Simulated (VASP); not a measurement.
# SbAs in VASP: notebook

Runs on SbAs. Level: PBE+D3(BJ). Tasks: single point.

Everything below comes from runs of VASP 6.6.1. Logs are shortened: lines on timing, memory, paths and dates and some standing lists are left out, and cuts for length are marked.

## 1. The cell of the first run

The cell holds a slab with vacuum, 2 atoms: a = 3.769 Å, b = 3.769 Å, c = 28.000 Å, α = 90.00°, β = 90.00°, γ = 120.00°.

## 2. Single point, PBE+D3(BJ)

File INCAR:

```
  ALGO = Normal
  DIPOL = 0.5 0.5 0.500
  EDIFF = 1E-6
  ENCUT = 400
  GGA = PE
  GGA_COMPAT = False
  IDIPOL = 3
  ISIF = 2
  ISMEAR = 0
  IVDW = 12
  LASPH = True
  LCHARG = True
  LDIPOL = True
  LELF = True
  LREAL = False
  LVACPOTAV = True
  LVHAR = True
  LWAVE = False
  NBANDS = 12
  NELM = 120
  NELMDL = -8
  PREC = Accurate
  SIGMA = 0.02
```

File KPOINTS:

```
k-points
0
Gamma
  9 9 1
```

File POSCAR:

```
SbAs
1.0
    3.7690000000      0.0000000000      0.0000000000
   -1.8845000000      3.2640497468      0.0000000000
    0.0000000000      0.0000000000     28.0000000000
As Sb
1 1
Direct
    0.3333333333      0.6666666667      0.5058214286
    0.6666666667      0.3333333333      0.4941785714
```

Potentials or basis: VASP PAW PBE potentials, release 64 (As, Sb).

Launch:

```bash
cat potpaw_PBE.64/As/POTCAR potpaw_PBE.64/Sb/POTCAR > POTCAR
mpirun -np 1 vasp_std > vasp.out
```

OUTCAR:

```text
EDIFF = 1E-6
   ENCUT = 400
   GGA = PE
   ISIF = 2
   ISMEAR = 0
   IVDW = 12
   LASPH = True
   LREAL = False
   NELM = 120
   NELMDL = -8
   PREC = Accurate
 IVDW          = 12

 ion  position               nearest neighbor table
   1  0.333  0.667  0.506-   2 2.20   2 2.20   2 2.20
   2  0.667  0.333  0.494-   1 2.20   1 2.20   1 2.20

  LATTYP: Found a hexagonal cell.
 ALAT       =     3.7690000000
 C/A-ratio  =     7.4290262669

  Lattice vectors:

 A1 = (   3.7690000000,   0.0000000000,   0.0000000000)
 A2 = (  -1.8845000000,   3.2640497468,   0.0000000000)
 A3 = (   0.0000000000,   0.0000000000,  28.0000000000)

Analysis of symmetry for initial positions (statically):
=====================================================================
 Subroutine PRICEL returns:
 Original cell was already a primitive cell.

 Routine SETGRP: Setting up the symmetry group for a
 hexagonal supercell.

 Subroutine GETGRP returns: Found  6 space group operations
 (whereof  6 operations were pure point group operations)
 out of a pool of 24 trial point group operations.

The static configuration has the point symmetry C_3v.

Analysis of symmetry for dynamics (positions and initial velocities):
=====================================================================
 Subroutine PRICEL returns:
 Original cell was already a primitive cell.

 Routine SETGRP: Setting up the symmetry group for a
 hexagonal supercell.

 Subroutine GETGRP returns: Found  6 space group operations
 (whereof  6 operations were pure point group operations)
 out of a pool of 24 trial point group operations.

The dynamic configuration has the point symmetry C_3v.

 Subroutine INISYM returns: Found  6 space group operations
 (whereof  6 operations are pure point group operations),
 and found     1 'primitive' translations

----------------------------------------------------------------------------------------

                                     Primitive cell

  volume of cell :     344.4617

  direct lattice vectors                    reciprocal lattice vectors
     3.769000000  0.000000000  0.000000000     0.265322367  0.153183940  0.000000000
    -1.884500000  3.264049747  0.000000000     0.000000000  0.306367880  0.000000000
     0.000000000  0.000000000 28.000000000     0.000000000  0.000000000  0.035714286

  length of vectors
     3.769000000  3.769000000 28.000000000     0.306367880  0.306367880  0.035714286

  position of ions in fractional coordinates (direct lattice)
     0.333333333  0.666666667  0.505821429
     0.666666667  0.333333333  0.494178571

  ion indices of the primitive-cell ions
   primitive index   ion index
                 1           1
                 2           2

----------------------------------------------------------------------------------------

 KPOINTS: k-points

Automatic generation of k-mesh.
 Grid dimensions read from file:
 generate k-points for:    9    9    1

 Generating k-lattice:

  Cartesian coordinates                     Fractional coordinates (reciprocal lattice)
     0.029480263  0.017020438  0.000000000     0.111111111  0.000000000  0.000000000
     0.000000000  0.034040876  0.000000000     0.000000000  0.111111111  0.000000000
     0.000000000  0.000000000  0.035714286     0.000000000  0.000000000  1.000000000

  Length of vectors
     0.034040876  0.034040876  0.035714286

  Shift w.r.t. Gamma in fractional coordinates (k-lattice)
     0.000000000  0.000000000  0.000000000

 Subroutine IBZKPT returns following result:
 ===========================================

 Found     12 irreducible k-points:

 Following reciprocal coordinates:
            Coordinates               Weight
  0.000000  0.000000  0.000000      1.000000
  0.111111  0.000000  0.000000      6.000000
  0.222222  0.000000  0.000000      6.000000
  0.333333  0.000000  0.000000      6.000000
  0.444444  0.000000  0.000000      6.000000
  0.111111  0.111111  0.000000      6.000000
  0.222222  0.111111  0.000000     12.000000
  0.333333  0.111111  0.000000     12.000000
  0.444444  0.111111  0.000000      6.000000
  0.222222  0.222222  0.000000      6.000000
  0.333333  0.222222  0.000000     12.000000
  0.333333  0.333333  0.000000      2.000000
   k-points           NKPTS =     12   k-points in BZ     NKDIM =     12   number of bands    NBANDS=     12
   number of dos      NEDOS =    301   number of ions     NIONS =      2
   total plane-waves  NPLWV = 150528
   dimension x,y,z NGX =    28 NGY =   28 NGZ =  192
   dimension x,y,z NGXF=    56 NGYF=   56 NGZF=  384
   ions per type =               1   1
   NGX,Y,Z   is equivalent  to a cutoff of  12.35, 12.35, 11.40 a.u.
   NGXF,Y,Z  is equivalent  to a cutoff of  24.70, 24.70, 22.80 a.u.
 SYSTEM =  unknown system
   PREC   = accura    normal or accurate (medium, high low for compatibility)
   ISTART =      0    job   : 0-new  1-cont  2-samecut
   ICHARG =      2    charge: 1-file 2-atom 10-const
   ISPIN  =      1    spin polarized calculation?
   LNONCOLLINEAR =      F non collinear calculations
   LSORBIT =      F    spin-orbit coupling
   LASPH  =      T    aspherical Exc in radial PAW
   ENCUT  =  400.0 eV  29.40 Ry    5.42 a.u.   6.15  6.15 45.66*2*pi/ulx,y,z
   NELM   =    120;   NELMIN=  2; NELMDL= -8     # of ELM steps
   EDIFF  = 0.1E-05   stopping-criterion for ELM
   LREAL  =      F    real-space projection
   EDIFFG = 0.1E-04   stopping-criterion for IOM
   NSW    =      0    number of steps for IOM
   IBRION =     -1    ionic relax: 0-MD 1-quasi-New 2-CG
   NFREE  =      0    steps in history (QN), initial steepest desc. (CG)
   ISIF   =      2    stress and relaxation
   ISYM   =      2    0-nonsym 1-usesym 2-fastsym
   POTIM  = 0.5000    time-step for ionic-motion
   TEBEG  =    0.0;   TEEND  =   0.0 temperature during run
   PSTRESS=    0.0 pullay stress
   NELECT =      10.0000    total number of electrons
   NUPDOWN=      -1.0000    fix difference up-down
   EMIN   =  10.00;   EMAX   =-10.00  energy-range for DOS
   EFERMI =   0.00;   METHOD = LEGACY
   ISMEAR =     0;   SIGMA  =   0.02  broadening in eV -4-tet -1-fermi 0-gaus
   EFERMI_NEDOS =   21; number of points for ismear=-14 and -15
   IALGO  =     38    algorithm
   IMIX   =      4    mixing-type and parameters
     AMIX     =   0.40;   BMIX     =  1.00
     AMIX_MAG =   1.60;   BMIX_MAG =  1.00
  volume/ion in A,a.u.               =     172.23      1162.27
  Fermi-wavevector in a.u.,A,eV,Ry     =   0.503147  0.950809  3.444403  0.253156
  Thomas-Fermi vector in A             =   1.512520
   LORBIT       =      0    0 simple, 1 ext, 2 COOP (PROOUT), +10 PAW based schemes
   GGA     = PE    functional components
   LHFCALC =     F    Hartree Fock is set to
   AEXX    =    0.0000 exact exchange contribution
   IVDW    =    12    specifies the selected vdW correction
   LEPSILON=     F    determine dielectric tensor
   LRPA    =     F    only Hartree local field effects (RPA)
 non-spin polarized calculation
 Gauss-broadening in eV      SIGMA  =   0.02
  energy-cutoff  :      400.00
  volume of cell :      344.46
 maximum number of plane-waves:      6324
 NGX is ok and might be reduce to    28
   NGX = 13   NGY = 13   NGZ = 91

 dipolmoment           0.000000      0.000000     -0.000002 electrons x Angstroem

 number of electron      10.0000001 magnetization

 dipolmoment           0.000000      0.000000      0.003124 electrons x Angstroem

 Free energy of the ion-electron system (eV)
  ---------------------------------------------------
  ext. energy  EPLUGINS =         0.00000000
  ---------------------------------------------------
  free energy    TOTEN  =        -3.03437238 eV

  energy without entropy =       -3.03270071  energy(sigma->0) =       -3.03353655

 E-fermi :  -2.0927     XC(G=0):  -1.7252

 val. band max:       -2.0926502543   @ k =   0.3333   0.1111   0.0000
 cond. band min:      -1.9044856481   @ k =   0.2222   0.1111   0.0000
 fundamental gap:      0.1881646062
 Fermi energy:        -2.0926502543

 k-point     1 :       0.0000    0.0000    0.0000
  band No.  band energies     occupation
      1     -18.7773      2.00000
      2      -8.1234      2.00000
      3      -6.2844      2.00000
      4      -6.2844      2.00000
      5      -3.8251      2.00000
      6      -0.6095      0.00000
      7      -0.6095      0.00000
      8      -0.4792      0.00000
      9       1.1648      0.00000
     10       1.5682      0.00000
     11       1.9209      0.00000
     12       2.0332      0.00000

 k-point     2 :       0.1111    0.0000    0.0000
  band No.  band energies     occupation
      1     -18.6143      2.00000
      2      -8.1466      2.00000
      3      -7.5969      2.00000
      4      -6.6383      2.00000
      5      -2.7611      2.00000
      6      -0.6522      0.00000
      7      -0.2889      0.00000
      8       0.0392      0.00000
      9       1.3012      0.00000
     10       1.7057      0.00000
     11       1.9229      0.00000
     12       2.1763      0.00000

 k-point     3 :       0.2222    0.0000    0.0000
  band No.  band energies     occupation
      1     -18.1327      2.00000
      2     -10.0689      2.00000
      3      -7.3933      2.00000
      4      -7.3408      2.00000
      5      -2.6453      2.00000
      6      -0.6694      0.00000
      7       0.8555      0.00000
      8       1.3915      0.00000
      9       1.6035      0.00000
     10       1.9190      0.00000
     11       2.2942      0.00000
     12       2.6751      0.00000
[... 106 lines left out ...]
 k-point    11 :       0.3333    0.2222    0.0000
  band No.  band energies     occupation
      1     -16.0967      2.00000
      2     -13.7332      2.00000
      3      -9.9370      2.00000
      4      -5.3293      2.00000
      5      -3.3971      2.00000
      6      -0.1083      0.00000
      7       1.4096      0.00000
      8       2.5111      0.00000
      9       3.0997      0.00000
     10       4.4794      0.00000
     11       4.6131      0.00000
     12       4.8939      0.00000

 k-point    12 :       0.3333    0.3333    0.0000
  band No.  band energies     occupation
      1     -15.6357      2.00000
      2     -14.1672      2.00000
      3     -10.4033      2.00000
      4      -4.7430      2.00000
      5      -3.9607      2.00000
      6       0.9607      0.00000
      7       1.5556      0.00000
      8       3.0349      0.00000
      9       3.1211      0.00000
     10       3.9406      0.00000
     11       4.4255      0.00000
     12       5.2457      0.00000

------------------------ aborting loop because EDIFF is reached ----------------------------------------

 Edisp (eV)   -0.48536

 E8    (eV) :    -0.2322

  FORCE on cell =-STRESS in cart. coord.  units (eV):
  Direction    XX          YY          ZZ          XY          YZ          ZX
  --------------------------------------------------------------------------------------
  -------------------------------------------------------------------------------------
  Total      25.54116    25.54116     1.22999    -0.00000     0.00000     0.00000
  in kB     118.79831   118.79831     5.72101    -0.00000     0.00000     0.00000
  external pressure =       81.11 kB  Pullay stress =        0.00 kB

 VOLUME and BASIS-vectors are now :
 -----------------------------------------------------------------------------
  energy-cutoff  :      400.00
  volume of cell :      344.46
      direct lattice vectors                 reciprocal lattice vectors
     3.769000000  0.000000000  0.000000000     0.265322367  0.153183940  0.000000000
    -1.884500000  3.264049747  0.000000000     0.000000000  0.306367880  0.000000000
     0.000000000  0.000000000 28.000000000     0.000000000  0.000000000  0.035714286

 POSITION                                       TOTAL-FORCE (eV/Angst)
 -----------------------------------------------------------------------------------
     -0.00000      2.17603     14.16300        -0.000000     -0.000000      3.796951
      1.88450      1.08802     13.83700         0.000000      0.000000     -3.796951
 -----------------------------------------------------------------------------------
    total drift:                                0.000000     -0.000000     -0.000174

  FREE ENERGIE OF THE ION-ELECTRON SYSTEM (eV)
  ---------------------------------------------------
  free  energy   TOTEN  =        -3.5197308640 eV

  energy  without entropy=       -3.5180591911  energy(sigma->0) =       -3.51889503

 vacuum level on the upper side and lower side of the slab         1.599         1.553
```

Wall time 75 s (1 thread of Intel Xeon (Emerald Rapids), shared host); peak memory 0.39 GiB.

Results:

```
Free energy                : -3.5197 eV
Largest force              : 3.797 eV/Å
Band gap on the k mesh     : zero (bands 5 and 6 overlap by 1.16 eV)
Dispersion energy per atom : -0.243 eV
```

Forces in eV/Å, atoms in the order of the input:
```
As   0.000  0.000  3.797
Sb   0.000  0.000 -3.797
```

Levels at points of the mesh, in eV from the Fermi level:
```csv
k point,band 2,band 3,band 4,band 5,band 6,band 7,band 8,band 9
"(0.00, 0.00, 0.00)",-6.03,-4.19,-4.19,-1.73,1.48,1.48,1.61,3.26
```

Caveat: spin-orbit coupling is left out, which moves the levels of the heavy elements.

## 3. Single point, PBE+D3(BJ)

This run uses another cell than the first one.

File INCAR:

```
SYSTEM = SbAs
PREC = Accurate
ENCUT = 400
EDIFF = 1E-6
ISMEAR = 0
SIGMA = 0.02
LREAL = .FALSE.
LASPH = .TRUE.
NELM = 120
ALGO = Normal
ISIF = 2
LWAVE = .FALSE.
LCHARG = .FALSE.
LDIPOL = .TRUE.
IDIPOL = 3
DIPOL = 0.5 0.5 0.500
GGA = PE
IVDW = 12
NBANDS = 12
GGA_COMPAT = .FALSE.
NELMDL = -8
```

File KPOINTS:

```
Automatic mesh
0
G
  9 9 1
  0 0 0
```

File POSCAR:

```
SbAs
1.0
    3.5850000000      0.0000000000      0.0000000000
   -1.7925000000      3.1047010726      0.0000000000
    0.0000000000      0.0000000000     28.0000000000
As Sb
1 1
Direct
    0.3333333333      0.6666666667      0.5348928571
    0.6666666667      0.3333333333      0.4651071429
```

Potentials or basis: VASP PAW PBE potentials, release 64 (As, Sb).

Launch:

```bash
cat potpaw_PBE.64/As/POTCAR potpaw_PBE.64/Sb/POTCAR > POTCAR
mpirun -np 1 vasp_std > vasp.out
```

OUTCAR:

```text
SYSTEM = SbAs
   PREC = Accurate
   ENCUT = 400
   EDIFF = 1E-6
   ISMEAR = 0
   LREAL = .FALSE.
   LASPH = .TRUE.
   NELM = 120
   ISIF = 2
   GGA = PE
   IVDW = 12
   NELMDL = -8
 IVDW          = 12

 ion  position               nearest neighbor table
   1  0.333  0.667  0.535-   2 2.85   2 2.85   2 2.85
   2  0.667  0.333  0.465-   1 2.85   1 2.85   1 2.85

  LATTYP: Found a hexagonal cell.
 ALAT       =     3.5850000000
 C/A-ratio  =     7.8103207810

  Lattice vectors:

 A1 = (   3.5850000000,   0.0000000000,   0.0000000000)
 A2 = (  -1.7925000000,   3.1047010726,   0.0000000000)
 A3 = (   0.0000000000,   0.0000000000,  28.0000000000)

Analysis of symmetry for initial positions (statically):
=====================================================================
 Subroutine PRICEL returns:
 Original cell was already a primitive cell.

 Routine SETGRP: Setting up the symmetry group for a
 hexagonal supercell.

 Subroutine GETGRP returns: Found  6 space group operations
 (whereof  6 operations were pure point group operations)
 out of a pool of 24 trial point group operations.

The static configuration has the point symmetry C_3v.

Analysis of symmetry for dynamics (positions and initial velocities):
=====================================================================
 Subroutine PRICEL returns:
 Original cell was already a primitive cell.

 Routine SETGRP: Setting up the symmetry group for a
 hexagonal supercell.

 Subroutine GETGRP returns: Found  6 space group operations
 (whereof  6 operations were pure point group operations)
 out of a pool of 24 trial point group operations.

The dynamic configuration has the point symmetry C_3v.

 Subroutine INISYM returns: Found  6 space group operations
 (whereof  6 operations are pure point group operations),
 and found     1 'primitive' translations

----------------------------------------------------------------------------------------

                                     Primitive cell

  volume of cell :     311.6499

  direct lattice vectors                    reciprocal lattice vectors
[... 116 lines left out ...]

 number of electron       9.9999998 magnetization

 dipolmoment           0.000000      0.000000      0.029662 electrons x Angstroem

 Free energy of the ion-electron system (eV)
  ---------------------------------------------------
  ext. energy  EPLUGINS =         0.00000000
  ---------------------------------------------------
  free energy    TOTEN  =        -8.02854510 eV

  energy without entropy =       -8.02854507  energy(sigma->0) =       -8.02854508

 E-fermi :  -2.1728     XC(G=0):  -2.1372

 val. band max:       -2.2390119388   @ k =   0.3333   0.0000   0.0000
 cond. band min:      -2.1045602677   @ k =   0.3333   0.2222   0.0000
 fundamental gap:      0.1344516711
 Fermi energy:        -2.1727771960

 k-point     1 :       0.0000    0.0000    0.0000
  band No.  band energies     occupation
      1     -15.1203      2.00000
      2     -11.1265      2.00000
      3      -5.0189      2.00000
      4      -1.2487      0.00000
      5      -1.2487      0.00000
      6      -0.5150      0.00000
      7       1.2506      0.00000
      8       1.2543      0.00000
      9       1.2543      0.00000
     10       1.7463      0.00000
     11       1.8064      0.00000
     12       2.3377      0.00000
[... 151 lines left out ...]
 k-point    12 :       0.3333    0.3333    0.0000
  band No.  band energies     occupation
      1     -12.2949      2.00000
      2     -10.7784      2.00000
      3      -6.3911      2.00000
      4      -5.4642      2.00000
      5      -4.9970      2.00000
      6      -2.6254      2.00000
      7      -0.5781      0.00000
      8       0.2185      0.00000
      9       3.7651      0.00000
     10       5.1555      0.00000
     11       5.6436      0.00000
     12       5.8600      0.00000

------------------------ aborting loop because EDIFF is reached ----------------------------------------

 vacuum level on the upper side and lower side of the slab       (xc-potential included)         0.229        -0.243

 Edisp (eV)   -0.49585

 E8    (eV) :    -0.2357

  FORCE on cell =-STRESS in cart. coord.  units (eV):
  Direction    XX          YY          ZZ          XY          YZ          ZX
  --------------------------------------------------------------------------------------
  -------------------------------------------------------------------------------------
  Total       0.02631     0.02631    -4.53227     0.00000     0.00000    -0.00000
  in kB       0.13525     0.13525   -23.30019     0.00000     0.00000    -0.00000
  external pressure =       -7.68 kB  Pullay stress =        0.00 kB

 VOLUME and BASIS-vectors are now :
 -----------------------------------------------------------------------------
  energy-cutoff  :      400.00
  volume of cell :      311.65
      direct lattice vectors                 reciprocal lattice vectors
     3.585000000  0.000000000  0.000000000     0.278940028  0.161046100  0.000000000
    -1.792500000  3.104701073  0.000000000     0.000000000  0.322092200  0.000000000
     0.000000000  0.000000000 28.000000000     0.000000000  0.000000000  0.035714286

 POSITION                                       TOTAL-FORCE (eV/Angst)
 -----------------------------------------------------------------------------------
     -0.00000      2.06980     14.97700         0.000000     -0.000000     -2.316239
      1.79250      1.03490     13.02300        -0.000000      0.000000      2.316239
 -----------------------------------------------------------------------------------
    total drift:                                0.000000     -0.000000     -0.000303

  FREE ENERGIE OF THE ION-ELECTRON SYSTEM (eV)
  ---------------------------------------------------
  free  energy   TOTEN  =        -8.5243984531 eV

  energy  without entropy=       -8.5243984238  energy(sigma->0) =       -8.52439844

 vacuum level on the upper side and lower side of the slab         1.947         1.464
```

It took 45 s on 1 thread of Intel Xeon 8481C, shared host; peak memory 0.32 GiB.

What came out:

| Item | Value |
| --- | --- |
| Free energy | -8.5244 eV |
| Largest force | 2.316 eV/Å |
| Band gap on the k mesh | zero (bands 5 and 6 overlap by 1.38 eV) |
| Dispersion energy per atom | -0.248 eV |

Forces in eV/Å, atoms in the order of the input:
```
As   0.000  0.000 -2.316
Sb   0.000  0.000  2.316
```

Levels at points of the mesh, in eV from the Fermi level:
```tsv
k point	band 3	band 4	band 5	band 6	band 7	band 8
(0.00, 0.00, 0.00)	-2.85	0.92	0.92	1.66	3.42	3.43
```

Caveat: spin-orbit coupling is left out, which moves the levels of the heavy elements.

[end of part 1 of 2]

The gap in the log of VASP goes by the Fermi energy; the results here count the filled bands.